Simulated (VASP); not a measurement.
A run of VASP 6.6.1 is set up as follows.

The input INCAR:

```
SYSTEM = Li
  ALGO = Normal
  EDIFF = 1E-7
  ENCUT = 520
  ISIF = 2
  ISMEAR = -1
  LASPH = .True.
  LCHARG = .True.
  LELF = .True.
  LREAL = .False.
  LVHAR = .True.
  LWAVE = .False.
  NBANDS = 8
  NELM = 100
  PREC = Accurate
  SIGMA = 0.08
```

Contents of KPOINTS:

```
k-points
0
Gamma
  17 17 17
  0 0 0
```

File POSCAR:

```
Li
1.0
   -1.5489637330      1.5489637330      1.5489637330
    1.5489637330     -1.5489637330      1.5489637330
    1.5489637330      1.5489637330     -1.5489637330
Li
1
Direct
    0.0000000000      0.0000000000      0.0000000000
```

Potentials or basis: VASP PAW LDA potentials, release 64 (Li_sv).

Launch:

```console
$ cat potpaw_LDA.64/Li_sv/POTCAR > POTCAR
$ mpirun -np 1 vasp_std > vasp.out
```

**Question.** What does it give for the band gap on the k mesh?

**Answer.** Zero (an odd number of electrons rules out a gap without spin polarisation).

The LDA single point behind this needed 12 s of wall time on one MPI rank of Intel Xeon (Emerald Rapids). The host was shared with other jobs, which can slow a run.
